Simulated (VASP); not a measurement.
Set up this calculation in VASP 6.6.1, as the native input.

| Item | Value |
| --- | --- |
| Task | single point |
| Functional | PBE |
| Potentials or basis | VASP PAW PBE potentials, release 64 (Mg, O) |
| Cutoff | 520 eV |
| k mesh | 9 × 9 × 1 |
| Occupations | gaussian, width 0.02 eV |
| Spin | no spin polarisation |
| Dipole correction | yes |
| Further INCAR settings | ALGO = Normal; EDIFF = 1e-06; NBANDS = 11; NELMDL = -8 |

The structure of MgO lies in POSCAR:

```
MgO
1.0
    3.3910000000      0.0000000000      0.0000000000
   -1.6955000000      2.9366921442      0.0000000000
    0.0000000000      0.0000000000     28.0000000000
Mg O
1 1
Direct
    0.3333333333      0.6666666667      0.5000000000
    0.6666666667      0.3333333333      0.5000000000
```

One way to write it, as run:

INCAR

```
PREC = Accurate
ENCUT = 520
EDIFF = 1E-6
ISMEAR = 0
SIGMA = 0.02
LREAL = F
LASPH = T
NELM = 120
ALGO = Normal
ISIF = 2
LWAVE = F
LCHARG = F
LDIPOL = T
IDIPOL = 3
DIPOL = 0.5 0.5 0.500
GGA = PE
NBANDS = 11
GGA_COMPAT = F
NELMDL = -8
```

KPOINTS

```
Automatic mesh
0
Gamma
  9 9 1
```

Potentials or basis: VASP PAW PBE potentials, release 64 (Mg, O).

Launch:

```bash
$ cat potpaw_PBE.64/Mg/POTCAR potpaw_PBE.64/O/POTCAR > POTCAR
$ mpirun -np 1 vasp_std > vasp.out
```

Results of the run:

| Item | Value |
| --- | --- |
| Band gap on the k mesh | 3.15 eV (least direct gap 3.54 eV) |

It took 70 s on 1 thread of Intel Xeon 8481C, on a shared host, peak memory 0.42 GiB.
